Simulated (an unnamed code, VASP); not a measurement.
**Na3Cl in VASP and in the unnamed code**

File INCAR:

```
  PREC = Accurate
  ENCUT = 520
  EDIFF = 1E-6
  ISMEAR = -1
  SIGMA = 0.05
  LREAL = F
  LASPH = T
  NELM = 80
  ALGO = Normal
  ISIF = 2
  LWAVE = F
  LCHARG = F
  GGA = PS
  NBANDS = 22
```

KPOINTS

```
Automatic mesh
0
Gamma
  8 8 3
```

File POSCAR:

```
Na3Cl
1.0
    3.4152450257      0.0000000000      0.0000000000
    0.0000000000      3.4152450257      0.0000000000
    0.0000000000      0.0000000000      9.2932993532
Cl Na
1 3
Direct
    0.0000000000      0.0000000000      0.0000000000
    0.5000000000      0.5000000000      0.1743329800
    0.5000000000      0.5000000000      0.8256670200
    0.0000000000      0.0000000000      0.5000000000
```

input.yaml

```yaml
crystal:
  lattice:
    - [3.4152450257, 0.0, 0.0]
    - [0.0, 3.4152450257, 0.0]
    - [0.0, 0.0, 9.2932993532]
  atoms:
    - { symbol: Cl, position: [0.0, 0.0, 0.0] }
    - { symbol: Na, position: [0.5, 0.5, 0.17433298] }
    - { symbol: Na, position: [0.5, 0.5, 0.82566702] }
    - { symbol: Na, position: [0.0, 0.0, 0.5] }
kpoints:
  mp_grid: { grid: [8, 8, 3] }
scf:
  occupations: { method: fermi_dirac, width: 0.05 }
hamiltonian:
  xc: pbesol
  pseudopotentials: { kind: all_electron, lapw: { basis_error: 0.001 } }
output:
  forces: true
  stress: true
  eigenvalues: true
```

Change from the starting cell: volume scaled by 0.94.

Alike in both runs: task single point; functional PBEsol; k mesh 8 × 8 × 3; occupations fermi-dirac, width 0.05 eV; no spin polarisation.

```csv
,VASP,unnamed code
version,VASP 6.6.1,unnamed code
potentials or method,"VASP PAW PBE potentials, release 64 (Cl, Na_pv), cutoff 520 eV","all-electron LAPW, scalar-relativistic"
```

```tsv
	VASP	unnamed code	unnamed code less VASP
gap on the k mesh at the Fermi level (eV)	none	none	-
pressure (GPa)	1.1	1.1	+0.01
traceless stress, the component that is largest in VASP (GPa)	-0.11	-0.10	+0.009
rms of the force components (eV/Å)	0.066	0.063	-0.0023
```

VASP's potentials were made for PBE, not for PBEsol. Atom by atom the forces differ by 0.002 eV/Å (rms over components). A gap of «none» marks a metal or a gap that the smearing closes. The unnamed code ran all-electron here, and VASP with PAW potentials.

Run times:

|  | VASP | unnamed code |
| --- | --- | --- |
| wall time | not given | 5.4 s |
| run on | 1 core | 2 threads |
| processor | Intel Xeon 8259CL | Arm Neoverse V2 |
| launch command | `mpirun -np 1 vasp_std > vasp.out` | `dft run input.yaml --threads 2 --pin off --max-ram 8192MiB --backend cpu --events-out ev --progress --plain --runs-dir out` |

Each time is that of a single run on a shared host, so it is rough. A run may also have computed things that aren't shown. The unnamed code was a development build.
